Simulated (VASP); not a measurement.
# CCl in VASP: further runs

The runs below take CCl through single point, relaxation of the atoms, with PBE+D3(BJ).

All numbers are computed with VASP 6.6.1; they aren't measurements. Logs are shortened: lines on timing, memory, paths and dates and some standing lists are left out, and cuts for length are marked.

## Step 1: The cell of the first run

The cell holds a slab with vacuum, 4 atoms: a = 3.011 Å, b = 3.011 Å, c = 32.000 Å, α = 90.00°, β = 90.00°, γ = 120.00°.

## Step 2: Single point, PBE+D3(BJ) (biaxial strain +0.040, then relaxed in part)

Input file INCAR:

```
SYSTEM = CCl
  ALGO = Normal
  DIPOL = 0.5 0.5 0.500
  EDIFF = 1E-7
  ENCUT = 520
  GGA = PE
  IDIPOL = 3
  ISIF = 2
  ISMEAR = 0
  IVDW = 12
  LASPH = .TRUE.
  LCHARG = .FALSE.
  LDIPOL = .TRUE.
  LREAL = .FALSE.
  LWAVE = .FALSE.
  NBANDS = 19
  NELM = 100
  PREC = Accurate
  SIGMA = 0.02
```

Input file KPOINTS:

```
k-points
0
G
  12 12 1
  0 0 0
```

Input file POSCAR:

```
CCl
1.0
    3.0107513433      0.0000000000      0.0000000000
   -1.5053756717      2.6073871478      0.0000000000
    0.0000000000      0.0000000000     32.0000000000
C Cl
2 2
Direct
    0.3333333333      0.6666666667      0.5082224982
    0.6666666667      0.3333333333      0.4917775018
    0.3333333333      0.6666666667      0.5627268235
    0.6666666667      0.3333333333      0.4372731765
```

Potentials or basis: VASP PAW PBE potentials, release 64 (C, Cl).

Started as:

```
$ cat potpaw_PBE.64/C/POTCAR potpaw_PBE.64/Cl/POTCAR > POTCAR
$ mpirun -np 1 vasp_std > vasp.out
```

OUTCAR:

```text
SYSTEM = CCl
   EDIFF = 1E-7
   ENCUT = 520
   GGA = PE
   ISIF = 2
   ISMEAR = 0
   IVDW = 12
   LASPH = .TRUE.
   LREAL = .FALSE.
   NELM = 100
   PREC = Accurate
 IVDW          = 12

 ion  position               nearest neighbor table
   1  0.333  0.667  0.508-   3 1.74   2 1.82   2 1.82   2 1.82
   2  0.667  0.333  0.492-   4 1.74   1 1.82   1 1.82   1 1.82
   3  0.333  0.667  0.563-   1 1.74
   4  0.667  0.333  0.437-   2 1.74

  LATTYP: Found a hexagonal cell.
 ALAT       =     3.0107513433
 C/A-ratio  =    10.6285761762

  Lattice vectors:

 A1 = (   3.0107513433,   0.0000000000,   0.0000000000)
 A2 = (  -1.5053756717,   2.6073871478,   0.0000000000)
 A3 = (   0.0000000000,   0.0000000000,  32.0000000000)

Analysis of symmetry for initial positions (statically):
=====================================================================
 Subroutine PRICEL returns:
 Original cell was already a primitive cell.

 Routine SETGRP: Setting up the symmetry group for a
 hexagonal supercell.

 Subroutine GETGRP returns: Found 12 space group operations
 (whereof 12 operations were pure point group operations)
 out of a pool of 24 trial point group operations.

The static configuration has the point symmetry D_3d.

Analysis of symmetry for dynamics (positions and initial velocities):
=====================================================================
 Subroutine PRICEL returns:
 Original cell was already a primitive cell.

 Routine SETGRP: Setting up the symmetry group for a
 hexagonal supercell.

 Subroutine GETGRP returns: Found 12 space group operations
 (whereof 12 operations were pure point group operations)
 out of a pool of 24 trial point group operations.

The dynamic configuration has the point symmetry D_3d.

 Subroutine INISYM returns: Found 12 space group operations
 (whereof 12 operations are pure point group operations),
 and found     1 'primitive' translations

----------------------------------------------------------------------------------------

                                     Primitive cell

  volume of cell :     251.2062

  direct lattice vectors                    reciprocal lattice vectors
     3.010751343  0.000000000  0.000000000     0.332143006  0.191762854  0.000000000
[... 87 lines left out ...]
   NSW    =      0    number of steps for IOM
   IBRION =     -1    ionic relax: 0-MD 1-quasi-New 2-CG
   NFREE  =      0    steps in history (QN), initial steepest desc. (CG)
   ISIF   =      2    stress and relaxation
   ISYM   =      2    0-nonsym 1-usesym 2-fastsym
   POTIM  = 0.5000    time-step for ionic-motion
   TEBEG  =    0.0;   TEEND  =   0.0 temperature during run
   PSTRESS=    0.0 pullay stress
   NELECT =      22.0000    total number of electrons
   NUPDOWN=      -1.0000    fix difference up-down
   EMIN   =  10.00;   EMAX   =-10.00  energy-range for DOS
   EFERMI =   0.00;   METHOD = LEGACY
   ISMEAR =     0;   SIGMA  =   0.02  broadening in eV -4-tet -1-fermi 0-gaus
   EFERMI_NEDOS =   21; number of points for ismear=-14 and -15
   IALGO  =     38    algorithm
   IMIX   =      4    mixing-type and parameters
     AMIX     =   0.40;   BMIX     =  1.00
     AMIX_MAG =   1.60;   BMIX_MAG =  1.00
  volume/ion in A,a.u.               =      62.80       423.81
  Fermi-wavevector in a.u.,A,eV,Ry     =   0.727008  1.373845  7.191223  0.528540
  Thomas-Fermi vector in A             =   1.818123
   LORBIT       =      0    0 simple, 1 ext, 2 COOP (PROOUT), +10 PAW based schemes
   GGA     = PE    functional components
   LHFCALC =     F    Hartree Fock is set to
   AEXX    =    0.0000 exact exchange contribution
   IVDW    =    12    specifies the selected vdW correction
   LEPSILON=     F    determine dielectric tensor
   LRPA    =     F    only Hartree local field effects (RPA)
 non-spin polarized calculation
 Gauss-broadening in eV      SIGMA  =   0.02
  energy-cutoff  :      520.00
  volume of cell :      251.21
 maximum number of plane-waves:      6839
 NGX is ok and might be reduce to    24
   NGX = 11   NGY = 11   NGZ =119

 dipolmoment           0.000000      0.000000      0.000000 electrons x Angstroem

 number of electron      21.9999994 magnetization

 dipolmoment           0.000000      0.000000     -0.000000 electrons x Angstroem

 Free energy of the ion-electron system (eV)
  ---------------------------------------------------
  ext. energy  EPLUGINS =         0.00000000
  ---------------------------------------------------
  free energy    TOTEN  =       -19.08991813 eV

  energy without entropy =      -19.08991813  energy(sigma->0) =      -19.08991813

 E-fermi :  -2.2012     XC(G=0):  -2.5086

 val. band max:       -2.2925008341   @ k =   0.0000   0.0000   0.0000
 cond. band min:      -1.1898528961   @ k =   0.0000   0.0000   0.0000
 fundamental gap:      1.1026479379
 Fermi energy:        -2.2012266259

 k-point     1 :       0.0000    0.0000    0.0000
  band No.  band energies     occupation
      1     -21.4432      2.00000
      2     -20.1595      2.00000
      3     -16.2699      2.00000
      4     -11.2720      2.00000
      5      -7.7206      2.00000
      6      -6.2297      2.00000
[... 395 lines left out ...]
      6      -8.7866      2.00000
[... 11 lines left out ...]
     18       7.3620      0.00000
     19       7.3620      0.00000

------------------------ aborting loop because EDIFF is reached ----------------------------------------

 vacuum level on the upper side and lower side of the slab       (xc-potential included)        -0.008        -0.008

 Edisp (eV)   -0.61009

 E8    (eV) :    -0.2073

  FORCE on cell =-STRESS in cart. coord.  units (eV):
  Direction    XX          YY          ZZ          XY          YZ          ZX
  --------------------------------------------------------------------------------------
  -------------------------------------------------------------------------------------
  Total      -3.14846    -3.14846    -0.41988     0.00000     0.00000    -0.00000
  in kB     -20.08066   -20.08066    -2.67796     0.00000     0.00000    -0.00000
  external pressure =      -14.28 kB  Pullay stress =        0.00 kB

 VOLUME and BASIS-vectors are now :
 -----------------------------------------------------------------------------
  energy-cutoff  :      520.00
  volume of cell :      251.21
      direct lattice vectors                 reciprocal lattice vectors
     3.010751343  0.000000000  0.000000000     0.332143006  0.191762854  0.000000000
    -1.505375672  2.607387148  0.000000000     0.000000000  0.383525707  0.000000000
     0.000000000  0.000000000 32.000000000     0.000000000  0.000000000  0.031250000

 POSITION                                       TOTAL-FORCE (eV/Angst)
 -----------------------------------------------------------------------------------
     -0.00000      1.73826     16.26312        -0.000000      0.000000      0.096884
      1.50538      0.86913     15.73688         0.000000      0.000000     -0.096884
     -0.00000      1.73826     18.00726        -0.000000      0.000000     -0.108885
      1.50538      0.86913     13.99274        -0.000000      0.000000      0.108885
 -----------------------------------------------------------------------------------
    total drift:                                0.000000     -0.000000     -0.000000

  FREE ENERGIE OF THE ION-ELECTRON SYSTEM (eV)
  ---------------------------------------------------
  free  energy   TOTEN  =       -19.7000078746 eV

  energy  without entropy=      -19.7000078746  energy(sigma->0) =      -19.70000787

 vacuum level on the upper side and lower side of the slab         2.065         2.065
```

OSZICAR:

```text
N       E                     dE             d eps       ncg     rms          rms(c)
DAV:   1     0.203893652382E+03    0.20389E+03   -0.77913E+03   722   0.858E+02
DAV:   2     0.100592890217E+02   -0.19383E+03   -0.17872E+03  1141   0.172E+02
DAV:   3    -0.187906857338E+02   -0.28850E+02   -0.28723E+02   982   0.839E+01
[... 16 lines left out ...]
DAV:  20    -0.190899167602E+02   -0.19820E-05   -0.41551E-08   904   0.663E-04    0.808E-05
DAV:  21    -0.190899176402E+02   -0.88004E-06   -0.98532E-09   887   0.326E-04    0.713E-05
DAV:  22    -0.190899178823E+02   -0.24214E-06   -0.87090E-10   885   0.138E-04    0.344E-05
DAV:  23    -0.190899180980E+02   -0.21562E-06   -0.43625E-10   761   0.101E-04    0.208E-05
DAV:  24    -0.190899181296E+02   -0.31599E-07    0.10615E-11   767   0.418E-05
   1 F= -.19700008E+02 E0= -.19700008E+02  d E =-.141210E-12
```

It took 2 min on 1 thread of Intel Xeon Platinum 8488C (Sapphire Rapids), shared host; peak memory 0.4 GiB.

Results:

- Free energy: -19.7000 eV
- Largest force: 0.109 eV/Å
- Band gap on the k mesh: 1.10 eV
- Dispersion energy per atom: -0.153 eV

Forces on the atoms (eV/Å):
```
C    0.000  0.000  0.097
C    0.000  0.000 -0.097
Cl   0.000  0.000 -0.109
Cl   0.000  0.000  0.109
```

Levels at points of the mesh, in eV from the valence-band top:
```tsv
k point	band 7	band 8	band 9	band 10	band 11	band 12	band 13	band 14	band 15	band 16
(0.00, 0.00, 0.00)	-3.94	-1.44	-1.44	0.00	0.00	1.10	2.44	3.44	3.78	3.78
(0.50, 0.00, 0.00)	-5.72	-4.71	-4.65	-2.35	-1.09	1.72	4.13	4.36	6.19	6.60
```

Caveat: the cell differs from its parent crystal (biaxial strain +0.040, then relaxed in part).

## Step 3: Relaxation of the atoms, PBE+D3(BJ) (biaxial strain +0.040)

Input file INCAR:

```
SYSTEM = CCl
  ALGO = Normal
  DIPOL = 0.5 0.5 0.500
  EDIFF = 1E-6
  EDIFFG = -0.01
  ENCUT = 520
  GGA = PE
  IBRION = 2
  IDIPOL = 3
  ISIF = 2
  ISMEAR = 0
  IVDW = 12
  LASPH = .True.
  LCHARG = .False.
  LDIPOL = .True.
  LREAL = .False.
  LWAVE = .False.
  NELM = 100
  NSW = 60
  PREC = Accurate
  SIGMA = 0.02
```

Input file KPOINTS:

```
k-points
0
Gamma
  12 12 1
  0 0 0
```

Input file POSCAR:

```
CCl
1.0
    3.0107513433      0.0000000000      0.0000000000
   -1.5053756717      2.6073871478      0.0000000000
    0.0000000000      0.0000000000     32.0000000000
C Cl
2 2
Direct
    0.3333333333      0.6666666667      0.5079046376
    0.6666666667      0.3333333333      0.4920953624
    0.3333333333      0.6666666667      0.5626018327
    0.6666666667      0.3333333333      0.4373981673
```

Potentials or basis: VASP PAW PBE potentials, release 64 (C, Cl).

Started as:

```
$ cat potpaw_PBE.64/C/POTCAR potpaw_PBE.64/Cl/POTCAR > POTCAR
$ mpirun -np 1 vasp_std > vasp.out
```

Wall time 3.4 min (1 thread of Intel Xeon Platinum 8488C (Sapphire Rapids), shared host); peak memory 0.41 GiB.

The run converged. Its results:

* Free energy: -19.7006 eV
* Energy gained by relaxing: 1.4 meV/atom
* Ionic steps: 4
* Largest force after relaxing: 0.007 eV/Å
* Band gap on the k mesh: 1.11 eV
* Dispersion energy per atom: -0.153 eV

Forces on the atoms (eV/Å):
```
C    0.000  0.000  0.003
C    0.000  0.000 -0.003
Cl   0.000  0.000  0.007
Cl   0.000  0.000 -0.007
```

Step by step:
| step | energy change (eV) | largest force (eV/Å) | pressure (GPa) |
| --- | --- | --- | --- |
| 1 | 0.0000 | 0.5014 | -1.45 |
| 2 | 0.0038 | 0.6372 | -1.09 |
| 3 | -0.0057 | 0.0441 | -1.30 |
| 4 | -0.0058 | 0.0075 | -1.33 |

Final structure:
```
C Cl
1.0
     3.01075    0.00000    0.00000
    -1.50538    2.60739    0.00000
     0.00000    0.00000   32.00000
C Cl
2 2
Direct
  0.33333 0.66667 0.50826
  0.66667 0.33333 0.49174
  0.33333 0.66667 0.56258
  0.66667 0.33333 0.43742
```

Levels at points of the mesh, in eV from the valence-band top:
```tsv
k point	band 9	band 10	band 11	band 12	band 13	band 14
(0.00, 0.00, 0.00)	-1.48	0.00	0.00	1.11	2.47	3.43
(0.50, 0.00, 0.00)	-4.65	-2.38	-1.09	1.73	4.15	4.41
```

Caveat: the cell differs from its parent crystal (biaxial strain +0.040).
